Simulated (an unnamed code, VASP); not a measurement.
# Tl2Cr: VASP beside the unnamed code

```
CELL_PARAMETERS angstrom
5.36485 0.00000 0.00000
-2.68243 4.64610 0.00000
0.00000 0.00000 3.10168
ATOMIC_POSITIONS crystal
Cr 0.00000 0.00000 0.00000
Tl 0.33333 0.66667 0.50000
Tl 0.66667 0.33333 0.50000
```

Alike in both runs: functional PBE; k mesh 6 × 6 × 4; occupations gaussian, width 0.1 eV; collinear spin.

The unnamed code relaxed the structure, and its values are those at the end. VASP's run is a single point on that final structure, the one shown.

```csv
,VASP,unnamed code
version,VASP 6.6.1,unnamed code
potentials or method,"VASP PAW PBE potentials, release 64 (Cr_pv, Tl_d)","scalar-relativistic, plane waves, PAW"
plane-wave cutoff (eV),520,420
valence electrons in the cell,38,40
```

The unnamed code gave:

| Property | Result |
| --- | --- |
| gap on the k mesh at the Fermi level (eV) | none |
| pressure (GPa) | 0.1 |
| net moment per atom (μB) | 1.45 |
| size of the moment on the site where the two differ most (μB) | 4.13 |

Task: What did VASP give for the same quantities?

Result: gap on the k mesh at the Fermi level (eV): none; pressure (GPa): 0.1; net moment per atom (μB): 1.45; size of the moment on the site where the two differ most (μB): 3.99.

Site moments also hang on the region over which each program counts them. A gap of «none» marks a metal or a gap that the smearing closes. VASP's potentials hold 38 valence electrons a cell and the unnamed code's 40, so a difference there can come from the potentials and not from the codes.

The k mesh is coarse, so the values compare programs but aren't converged. Spin-orbit coupling is off throughout.

Cost of the runs:

|  | VASP | unnamed code |
| --- | --- | --- |
| wall time | not given | 80 s |
| run on | 1 core | 1 thread |
| processor | AMD EPYC 7R43 (Zen 3) | Arm Neoverse V1 |
| launch command | `mpirun -np 1 vasp_std > vasp.out` | `dft run input.yaml --threads 1 --pin off --max-ram 2560MiB --backend cpu --events-out ev --progress --plain --runs-dir out` |

Each time is that of a single run on a shared host, so it is rough. The unnamed code's time covers its whole relaxation, of 18 steps. The unnamed code was a development build. These times show the scale of the cost.
